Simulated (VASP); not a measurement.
Runs of VASP 6.6.1 on AlP. The structure is that of space group F-43m (No. 216), or close to it. The cells are those of the table. 

```tsv
task	level	cell	k mesh	cutoff (eV)	smearing	dipole correction	tolerance level	purpose	passes	route	gap on the mesh (eV)	pressure (GPa)	relaxed volume (Å³/atom)
single point	r2SCAN	a = 3.930 Å, angles 60.0°, 2 atoms	8 × 8 × 8	550	fermi-dirac 0.05 eV	no	-	-	-	-	2.00	(c)	-
single point	r2SCAN	a = 3.802 Å, angles 60.0°, 2 atoms	8 × 8 × 8	550	fermi-dirac 0.05 eV	no	-	-	-	-	1.82	(a)	-
relaxation of cell and atoms	PBEsol	relaxed from a = 3.893 Å, angles 60.0°, 2 atoms	9 × 9 × 9	680	gaussian 0.03 eV	-	screening	cell	3	-	1.53	0.0	20.47
band structure	TB-mBJ	a = 3.854 Å, angles 60.0°, 2 atoms	11 × 11 × 11	510	gaussian 0.03 eV	-	tight	bands	-	KPOINTS_OPT	2.44	-	-
relaxation of cell and atoms	PBEsol	relaxed from a = 3.893 Å, angles 60.0°, 2 atoms	6 × 6 × 6	380	gaussian 0.03 eV	-	screening	cell	2	-	1.45	0.0	20.48
single point	PBEsol	a = 3.776 Å, angles 60.0°, 2 atoms	8 × 8 × 8	500	fermi-dirac 0.05 eV	no	-	-	-	-	1.30	7.4	-
single point	r2SCAN	a = 3.905 Å, angles 60.0°, 2 atoms	8 × 8 × 8	550	fermi-dirac 0.05 eV	no	-	-	-	-	1.97	-2.4	-
single point	r2SCAN	a = 3.880 Å, angles 60.0°, 2 atoms	8 × 8 × 8	550	fermi-dirac 0.05 eV	no	-	-	-	-	1.94	(b)	-
```

Alike in all rows: potentials or basis VASP PAW PBE potentials, release 64 (P, Al); no spin polarisation.

Fill in the values left out.

(a) 5.3; (b) -0.7; (c) -3.8.

Caveats: the PAW data sets were made with another functional, which shifts forces and pressure a little (at least some runs); the cell stands under pressure (at least some runs); the cell stands under tension (at least some runs); an odd mesh through Γ misses points on the zone boundary, where band edges can lie (at least some runs).

Wall-clock times with 2 atoms in the input: PBEsol single point, 16 s; PBEsol cell relaxation (2 runs), 11 to 42 s each; r2SCAN single point (4 runs), 85 s to 2 min each; TB-mBJ band structure, 3.3 min. They ran on one MPI rank of various AMD EPYC and Intel Xeon processors. Launch command: `mpirun -np 1 vasp_std > vasp.out`. The times give a sense of scale, and aren't a controlled comparison. The hosts were shared, so the times are rough.
